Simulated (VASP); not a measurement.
Set up this calculation in VASP 6.6.1, as the native input.

| Property | Result |
| --- | --- |
| Task | single point |
| Functional | PBE |
| Potentials or basis | VASP PAW PBE potentials, release 64 (Au) |
| Cutoff | 400 eV |
| k mesh | 14 × 9 × 1 |
| Occupations | fermi-dirac, width 0.1 eV |
| Spin | no spin polarisation |
| Dipole correction | yes |
| Further INCAR settings | ALGO = Normal; EDIFF = 1e-06; NBANDS = 12; NELMDL = -8 |

The structure of Au lies in POSCAR:

```
Au
1.0
    2.8603247244      0.0000000000      0.0000000000
    0.0000000000      4.6708907156      0.0000000000
    0.0000000000      0.0000000000     16.0000000000
Au
1
Direct
    0.0000000000      0.0000000000      0.5000000000
```

These files were run (other wordings do the same):

INCAR

```
PREC = Accurate
ENCUT = 400
EDIFF = 1E-6
ISMEAR = -1
SIGMA = 0.1
LREAL = F
LASPH = T
NELM = 120
ALGO = Normal
ISIF = 2
LWAVE = F
LCHARG = F
LDIPOL = T
IDIPOL = 3
DIPOL = 0.5 0.5 0.500
GGA = PE
NBANDS = 12
GGA_COMPAT = F
NELMDL = -8
```

KPOINTS

```
regular mesh
0
Gamma
  14 9 1
```

Potentials or basis: VASP PAW PBE potentials, release 64 (Au).

Launch:

```sh
$ cat potpaw_PBE.64/Au/POTCAR > POTCAR
$ mpirun -np 1 vasp_std > vasp.out
```

It gave:

The band gap on the k mesh is zero (an odd number of electrons rules out a gap without spin polarisation).

Caveat: spin-orbit coupling is left out, which moves the levels of the heavy elements.

Wall time 89 s on 1 thread of Intel Xeon 8481C, on a shared host, peak memory 0.26 GiB.
